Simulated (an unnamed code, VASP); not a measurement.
Two plane-wave programs on MnHg

The input INCAR:

```
SYSTEM = MnHg
PREC     = Accurate       ! precision mode
ENCUT    = 520            ! plane-wave cutoff, eV
EDIFF    = 1E-8           ! SCF threshold, eV
ISMEAR   = -1             ! smearing method
SIGMA    = 0.08           ! smearing width, eV
LREAL    = .False.        ! projectors in reciprocal space
LASPH    = .True.         ! aspherical terms in the spheres
NELM     = 150            ! most SCF steps
ALGO     = Normal         ! electronic algorithm
ISIF     = 2              ! what is computed and relaxed
LWAVE    = .False.        ! write WAVECAR
LCHARG   = .False.        ! write CHGCAR
ISPIN    = 2              ! spin polarisation
MAGMOM   = 4 0            ! initial moments
LORBIT   = 11             ! projections on sites
LMAXMIX  = 4              ! l up to which the mixer works
GGA      = PE             ! functional
LEFG     = .True.       
NBANDS   = 24             ! bands
```

File KPOINTS:

```
Automatic mesh
0
Gamma
  11 11 11
  0 0 0
```

Contents of POSCAR:

```
MnHg
1.0
    3.3150000000      0.0000000000      0.0000000000
    0.0000000000      3.3150000000      0.0000000000
    0.0000000000      0.0000000000      3.3150000000
Mn Hg
1 1
Direct
    0.5000000000      0.5000000000      0.5241327300
    0.0000000000      0.0000000000      0.0000000000
```

Input for the unnamed code:

```yaml
crystal:
  lattice:
    - [3.315, 0.0, 0.0]
    - [0.0, 3.315, 0.0]
    - [0.0, 0.0, 3.315]
  atoms:
    - { symbol: Mn, position: [0.5, 0.5, 0.52413273], spin: 4.0 }
    - { symbol: Hg, position: [0.0, 0.0, 0.0] }
magnetization:
  spin_polarized: true
kpoints:
  mp_grid: { grid: [11, 11, 11] }
scf:
  occupations: { method: fermi_dirac, width: 0.08 }
hamiltonian:
  xc: pbe
  pseudopotentials: { kind: paw }
output:
  forces: true
  stress: true
  eigenvalues: true
  efg: { contact_densities: true }
```

Alike in both runs: task electric field gradients; functional PBE; k mesh 11 × 11 × 11; occupations fermi-dirac, width 0.08 eV; collinear spin.

```csv
,VASP,unnamed code
version,VASP 6.6.1,unnamed code
potentials or method,"VASP PAW PBE potentials, release 64 (Mn_pv, Hg)","PAW with the unnamed code's default frozen-core files, scalar-relativistic"
plane-wave cutoff (eV),520,420
valence electrons in the cell,25,35
```

VASP gave:

| Item | Value |
| --- | --- |
| pressure (GPa) | 1.2 |
| traceless stress, the component that is largest in VASP (GPa) | -0.13 |
| rms of the force components (eV/Å) | 0.150 |
| net moment per atom (μB) | 1.96 |
| size of the moment on the site where the two differ most (μB) | 3.83 |
| size of Vzz on the site where it differs most (V/Å²) | 2.7 |

**Question.** Estimate the unnamed code's values.

**Answer.** Pressure (GPa): 0.7; traceless stress, the component that is largest in VASP (GPa): -0.13; rms of the force components (eV/Å): 0.146; net moment per atom (μB): 1.96; size of the moment on the site where the two differ most (μB): 3.86; size of Vzz on the site where it differs most (V/Å²): 2.0.

Site moments also hang on the region over which each program counts them. Atom by atom the forces differ by 0.004 eV/Å (rms over components). With one functional, cell and mesh, what is left measures potentials, basis and numerics. VASP's potentials hold 25 valence electrons a cell and the unnamed code's 35, so a difference there can come from the potentials and not from the codes.

Neither program's run includes spin-orbit coupling.
